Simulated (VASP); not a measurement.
# Au in VASP: single point with PBE+D3(BJ)

Aim: the single point of Au with PBE+D3(BJ).

Program: VASP 6.6.1. These are calculated values, not measurements. Logs are shortened: lines on timing, memory, paths and dates and some standing lists are left out, and cuts for length are marked.

## 1. The cell of the first run

The cell holds a slab with vacuum, 3 atoms: a = 2.894 Å, b = 2.894 Å, c = 28.638 Å, α = 90.00°, β = 90.00°, γ = 120.00°.

## 2. Single point, PBE+D3(BJ)

Input file INCAR:

```
SYSTEM = Au
PREC     = Accurate       ! precision mode
ENCUT    = 400            ! plane-wave cutoff, eV
EDIFF    = 1E-6           ! SCF threshold, eV
ISMEAR   = 1              ! smearing method
SIGMA    = 0.1            ! smearing width, eV
LREAL    = .False.        ! projectors in reciprocal space
LASPH    = .True.         ! aspherical terms in the spheres
NELM     = 120            ! most SCF steps
ALGO     = Normal         ! electronic algorithm
ISIF     = 2              ! what is computed and relaxed
LWAVE    = .False.        ! write WAVECAR
LCHARG   = .True.         ! write CHGCAR
LDIPOL   = .True.       
IDIPOL   = 3            
DIPOL    = 0.5 0.5 0.328
GGA      = PE             ! functional
IVDW     = 12             ! dispersion correction
LELF     = .True.         ! ELF
LVHAR    = .True.       
LVACPOTAV= .True.       
NBANDS   = 24             ! bands
GGA_COMPAT= .False.      
NELMDL   = -8
```

Input file KPOINTS:

```
Automatic mesh
0
Gamma
  15 15 1
  0 0 0
```

Input file POSCAR:

```
Au
1.0
    2.8939869520      0.0000000000      0.0000000000
   -1.4469934760      2.5062662187      0.0000000000
    0.0000000000      0.0000000000     28.6380180325
Au
3
Direct
    0.0000000000      0.0000000000      0.2444303231
    0.6666666667      0.3333333333      0.3286321058
    0.3333333333      0.6666666667      0.4122741810
```

Potentials or basis: VASP PAW PBE potentials, release 64 (Au).

Run with:

```bash
$ cat potpaw_PBE.64/Au/POTCAR > POTCAR
$ mpirun -np 1 vasp_std > vasp.out
```

OUTCAR:

```text
SYSTEM = Au
   PREC = Accurate
   ENCUT = 400
   EDIFF = 1E-6
   ISMEAR = 1
   LREAL = .False.
   LASPH = .True.
   NELM = 120
   ISIF = 2
   GGA = PE
   IVDW = 12
   NELMDL = -8
 IVDW          = 12

 ion  position               nearest neighbor table
   1  0.000  0.000  0.244-   2 2.93   2 2.93   2 2.93
   2  0.667  0.333  0.329-   3 2.92   3 2.92   3 2.92   1 2.93   1 2.93   1 2.93
   3  0.333  0.667  0.412-   2 2.92   2 2.92   2 2.92

  LATTYP: Found a hexagonal cell.
 ALAT       =     2.8939869520
 C/A-ratio  =     9.8956970116

  Lattice vectors:

 A1 = (   2.8939869520,   0.0000000000,   0.0000000000)
 A2 = (  -1.4469934760,   2.5062662187,   0.0000000000)
 A3 = (   0.0000000000,   0.0000000000,  28.6380180325)

Analysis of symmetry for initial positions (statically):
=====================================================================
 Subroutine PRICEL returns:
 Original cell was already a primitive cell.

 Routine SETGRP: Setting up the symmetry group for a
 hexagonal supercell.

 Subroutine GETGRP returns: Found  6 space group operations
 (whereof  6 operations were pure point group operations)
 out of a pool of 24 trial point group operations.

The static configuration has the point symmetry C_3v.

Analysis of symmetry for dynamics (positions and initial velocities):
=====================================================================
 Subroutine PRICEL returns:
 Original cell was already a primitive cell.

 Routine SETGRP: Setting up the symmetry group for a
 hexagonal supercell.

 Subroutine GETGRP returns: Found  6 space group operations
 (whereof  6 operations were pure point group operations)
 out of a pool of 24 trial point group operations.

The dynamic configuration has the point symmetry C_3v.

 Subroutine INISYM returns: Found  6 space group operations
 (whereof  6 operations are pure point group operations),
 and found     1 'primitive' translations

----------------------------------------------------------------------------------------

                                     Primitive cell

  volume of cell :     207.7145

  direct lattice vectors                    reciprocal lattice vectors
     2.893986952  0.000000000  0.000000000     0.345544060  0.199499956  0.000000000
    -1.446993476  2.506266219  0.000000000     0.000000000  0.398999912  0.000000000
     0.000000000  0.000000000 28.638018032     0.000000000  0.000000000  0.034918618

  length of vectors
     2.893986952  2.893986952 28.638018032     0.398999912  0.398999912  0.034918618

  position of ions in fractional coordinates (direct lattice)
     0.000000000  0.000000000  0.244430323
     0.666666667  0.333333333  0.328632106
     0.333333333  0.666666667  0.412274181

  ion indices of the primitive-cell ions
   primitive index   ion index
                 1           1
                 2           2
                 3           3

----------------------------------------------------------------------------------------

 KPOINTS: Automatic mesh

Automatic generation of k-mesh.
 Grid dimensions read from file:
 generate k-points for:   15   15    1

 Generating k-lattice:

  Cartesian coordinates                     Fractional coordinates (reciprocal lattice)
     0.023036271  0.013299997  0.000000000     0.066666667 -0.000000000  0.000000000
     0.000000000  0.026599994  0.000000000     0.000000000  0.066666667  0.000000000
     0.000000000  0.000000000  0.034918618     0.000000000  0.000000000  1.000000000

  Length of vectors
     0.026599994  0.026599994  0.034918618

  Shift w.r.t. Gamma in fractional coordinates (k-lattice)
     0.000000000  0.000000000  0.000000000

 Subroutine IBZKPT returns following result:
 ===========================================

 Found     27 irreducible k-points:

 Following reciprocal coordinates:
            Coordinates               Weight
  0.000000  0.000000  0.000000      1.000000
  0.066667  0.000000  0.000000      6.000000
  0.133333  0.000000  0.000000      6.000000
  0.200000 -0.000000  0.000000      6.000000
  0.266667  0.000000  0.000000      6.000000
  0.333333  0.000000  0.000000      6.000000
[... 16 lines left out ...]
  0.333333  0.200000  0.000000     12.000000
  0.400000  0.200000  0.000000      6.000000
 [... further k-points ...]
   k-points           NKPTS =     27   k-points in BZ     NKDIM =     27   number of bands    NBANDS=     24
   number of dos      NEDOS =    301   number of ions     NIONS =      3
   total plane-waves  NPLWV =  76800
   dimension x,y,z NGX =    20 NGY =   20 NGZ =  192
   dimension x,y,z NGXF=    40 NGYF=   40 NGZF=  384
   ions per type =               3
   NGX,Y,Z   is equivalent  to a cutoff of  11.49, 11.49, 11.15 a.u.
   NGXF,Y,Z  is equivalent  to a cutoff of  22.98, 22.98, 22.29 a.u.
 SYSTEM =  Au
   PREC   = accura    normal or accurate (medium, high low for compatibility)
   ISTART =      0    job   : 0-new  1-cont  2-samecut
   ICHARG =      2    charge: 1-file 2-atom 10-const
   ISPIN  =      1    spin polarized calculation?
   LNONCOLLINEAR =      F non collinear calculations
   LSORBIT =      F    spin-orbit coupling
   LASPH  =      T    aspherical Exc in radial PAW
   ENCUT  =  400.0 eV  29.40 Ry    5.42 a.u.   4.72  4.72 46.70*2*pi/ulx,y,z
   NELM   =    120;   NELMIN=  2; NELMDL= -8     # of ELM steps
   EDIFF  = 0.1E-05   stopping-criterion for ELM
   LREAL  =      F    real-space projection
   EDIFFG = 0.1E-04   stopping-criterion for IOM
   NSW    =      0    number of steps for IOM
   IBRION =     -1    ionic relax: 0-MD 1-quasi-New 2-CG
   NFREE  =      0    steps in history (QN), initial steepest desc. (CG)
   ISIF   =      2    stress and relaxation
   ISYM   =      2    0-nonsym 1-usesym 2-fastsym
   POTIM  = 0.5000    time-step for ionic-motion
   TEBEG  =    0.0;   TEEND  =   0.0 temperature during run
   PSTRESS=    0.0 pullay stress
   NELECT =      33.0000    total number of electrons
   NUPDOWN=      -1.0000    fix difference up-down
   EMIN   =  10.00;   EMAX   =-10.00  energy-range for DOS
   EFERMI =   0.00;   METHOD = LEGACY
   ISMEAR =     1;   SIGMA  =   0.10  broadening in eV -4-tet -1-fermi 0-gaus
   EFERMI_NEDOS =   21; number of points for ismear=-14 and -15
   IALGO  =     38    algorithm
   IMIX   =      4    mixing-type and parameters
     AMIX     =   0.40;   BMIX     =  1.00
     AMIX_MAG =   1.60;   BMIX_MAG =  1.00
  volume/ion in A,a.u.               =      69.24       467.24
  Fermi-wavevector in a.u.,A,eV,Ry     =   0.886660  1.675545 10.696443  0.786166
  Thomas-Fermi vector in A             =   2.007856
   LORBIT       =      0    0 simple, 1 ext, 2 COOP (PROOUT), +10 PAW based schemes
   GGA     = PE    functional components
   LHFCALC =     F    Hartree Fock is set to
   AEXX    =    0.0000 exact exchange contribution
   IVDW    =    12    specifies the selected vdW correction
   LEPSILON=     F    determine dielectric tensor
   LRPA    =     F    only Hartree local field effects (RPA)
 non-spin polarized calculation
 Methfessel and Paxton  Order N= 1 SIGMA  =   0.10
  energy-cutoff  :      400.00
  volume of cell :      207.71
 maximum number of plane-waves:      3799
 NGX is ok and might be reduce to    20

 dipolmoment           0.000000      0.000000      0.004186 electrons x Angstroem

 number of electron      33.0000004 magnetization

 dipolmoment           0.000000      0.000000     -0.000263 electrons x Angstroem

 Free energy of the ion-electron system (eV)
  ---------------------------------------------------
  ext. energy  EPLUGINS =         0.00000000
  ---------------------------------------------------
  free energy    TOTEN  =        -9.06966924 eV

  energy without entropy =       -9.06772391  energy(sigma->0) =       -9.06902080

 E-fermi :  -1.6364     XC(G=0):  -3.7546

 val. band max:       -1.6576650933   @ k =   0.1333   0.1333   0.0000
 cond. band min:      -1.5921391693   @ k =   0.2000   0.0667   0.0000
 fundamental gap:      0.0655259239
 Fermi energy:        -1.6363971371

 k-point     1 :       0.0000    0.0000    0.0000
  band No.  band energies     occupation
      1     -10.3920      2.00000
      2      -8.9000      2.00000
      3      -8.4695      2.00000
      4      -6.0827      2.00000
      5      -5.9053      2.00000
      6      -5.9053      2.00000
[... 16 lines left out ...]
     23       4.3654      0.00000
     24       4.5616      0.00000

 k-point     2 :       0.0667    0.0000    0.0000
  band No.  band energies     occupation
      1     -10.2563      2.00000
      2      -8.7630      2.00000
      3      -8.3463      2.00000
      4      -6.0748      2.00000
      5      -5.9997      2.00000
      6      -5.8330      2.00000
[... 16 lines left out ...]
     23       4.4735      0.00000
     24       4.6552      0.00000

 k-point     3 :       0.1333    0.0000    0.0000
  band No.  band energies     occupation
      1      -9.8659      2.00000
      2      -8.3811      2.00000
      3      -8.0073      2.00000
      4      -6.2421      2.00000
      5      -6.1157      2.00000
      6      -5.9958      2.00000
[... 16 lines left out ...]
     23       4.7973      0.00000
     24       4.9394      0.00000
[... 514 lines left out ...]
 k-point    23 :       0.3333    0.2000    0.0000
  band No.  band energies     occupation
      1      -7.3849      2.00000
      2      -7.3593      2.00000
      3      -7.1010      2.00000
      4      -6.6406      2.00000
      5      -6.3973      2.00000
      6      -6.0480      2.00000
[... 16 lines left out ...]
     23       7.4938      0.00000
     24       7.7931      0.00000

 k-point    24 :       0.4000    0.2000    0.0000
  band No.  band energies     occupation
      1      -7.3866      2.00000
      2      -7.3733      2.00000
      3      -7.1282      2.00000
      4      -6.6788      2.00000
      5      -6.4243      2.00000
      6      -5.9578      2.00000
[... 16 lines left out ...]
     23       7.6499      0.00000
     24       7.8944      0.00000

 [... further k-points ...]

------------------------ aborting loop because EDIFF is reached ----------------------------------------

 Edisp (eV)   -1.33720

 E8    (eV) :    -0.6281

  FORCE on cell =-STRESS in cart. coord.  units (eV):
  Direction    XX          YY          ZZ          XY          YZ          ZX
  --------------------------------------------------------------------------------------
  -------------------------------------------------------------------------------------
  Total      -2.34756    -2.34756    -0.04013     0.00000     0.00000     0.00000
  in kB     -18.10761   -18.10761    -0.30953     0.00000     0.00000     0.00000
  external pressure =      -12.17 kB  Pullay stress =        0.00 kB

 VOLUME and BASIS-vectors are now :
 -----------------------------------------------------------------------------
  energy-cutoff  :      400.00
  volume of cell :      207.71
      direct lattice vectors                 reciprocal lattice vectors
     2.893986952  0.000000000  0.000000000     0.345544060  0.199499956  0.000000000
    -1.446993476  2.506266219  0.000000000     0.000000000  0.398999912  0.000000000
     0.000000000  0.000000000 28.638018032     0.000000000  0.000000000  0.034918618

 POSITION                                       TOTAL-FORCE (eV/Angst)
 -----------------------------------------------------------------------------------
      0.00000      0.00000      7.00000        -0.000000      0.000000      0.028893
      1.44699      0.83542      9.41137         0.000000     -0.000000     -0.057367
     -0.00000      1.67084     11.80672        -0.000000     -0.000000      0.028473
 -----------------------------------------------------------------------------------
    total drift:                               -0.000000     -0.000000     -0.000045

  FREE ENERGIE OF THE ION-ELECTRON SYSTEM (eV)
  ---------------------------------------------------
  free  energy   TOTEN  =       -10.4068713422 eV

  energy  without entropy=      -10.4049260095  energy(sigma->0) =      -10.40622290

 vacuum level on the upper side and lower side of the slab         3.547         3.553
```

It took 4.6 min on 1 thread of Intel Xeon 8259CL, shared host; peak memory 0.29 GiB.

Results:

```
Free energy                : -10.4069 eV
Largest force              : 0.057 eV/Å
Band gap on the k mesh     : zero (an odd number of electrons rules out a gap without spin polarisation)
Dispersion energy per atom : -0.446 eV
```

Forces on the atoms (eV/Å):
```
Au   0.000  0.000  0.029
Au   0.000  0.000 -0.057
Au   0.000  0.000  0.028
```

Levels at points of the mesh, in eV from the Fermi level:
```csv
k point,band 14,band 15,band 16,band 17,band 18,band 19,band 20,band 21
"(0.00, 0.00, 0.00)",-2.38,-2.38,-1.91,-1.91,-1.57,0.39,4.65,5.08
```

Caveat: spin-orbit coupling is left out, which moves the levels of the heavy elements.

The gap in the log of VASP goes by the Fermi energy; the results here count the filled bands.